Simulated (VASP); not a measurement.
Wanted: the native input for a VASP 6.6.1 run.

* Task: single point
* Functional: PBE
* Potentials or basis: VASP PAW PBE potentials, release 64 (Pb_d, Cs_sv, Cl)
* Cutoff: 500 eV
* k mesh: 2 × 2 × 2
* Occupations: gaussian, width 0.01 eV
* Spin: no spin polarisation
* Dipole correction: no
* Further INCAR settings: ALGO = Normal; EDIFF = 1e-06; NBANDS = 30

The structure of CsPbCl3 lies in POSCAR:

```
CsPbCl3
1.0
    5.6050000000      0.0000000000      0.0000000000
    0.0000000000      5.6050000000      0.0000000000
    0.0000000000      0.0000000000      5.6050000000
Pb Cs Cl
1 1 3
Direct
    0.5000000000      0.5000000000      0.5000000000
    0.0000000000      0.0000000000      0.0000000000
    0.5000000000      0.0000000000      0.5000000000
    0.0000000000      0.5000000000      0.5000000000
    0.5000000000      0.5000000000      0.0000000000
```

These files were run (other wordings do the same):

INCAR

```
PREC     = Accurate       # precision mode
ENCUT    = 500            # plane-wave cutoff, eV
EDIFF    = 1E-6           # SCF threshold, eV
ISMEAR   = 0              # smearing method
SIGMA    = 0.01           # smearing width, eV
LREAL    = False          # projectors in reciprocal space
LASPH    = True           # aspherical terms in the spheres
NELM     = 120            # most SCF steps
ALGO     = Normal         # electronic algorithm
ISIF     = 2              # what is computed and relaxed
LWAVE    = False          # write WAVECAR
LCHARG   = True           # write CHGCAR
GGA      = PE             # functional
LELF     = True           # ELF
LVHAR    = True         
NBANDS   = 30             # bands
GGA_COMPAT= False
```

KPOINTS

```
Automatic mesh
0
Gamma
  2 2 2
```

Potentials or basis: VASP PAW PBE potentials, release 64 (Pb_d, Cs_sv, Cl).

Command:

```console
$ cat potpaw_PBE.64/Pb_d/POTCAR potpaw_PBE.64/Cs_sv/POTCAR potpaw_PBE.64/Cl/POTCAR > POTCAR
$ mpirun -np 1 vasp_std > vasp.out
```

It gave:

- Pressure: 3.0 GPa
- Band gap on the k mesh: 1.88 eV

Caveat: the k points lie up to 0.56 Å⁻¹ apart; spin-orbit coupling is left out, which moves the levels of the heavy elements.

Wall time 25 s on 1 thread of Intel Xeon 8481C, with other jobs on the host, peak memory 0.25 GiB.
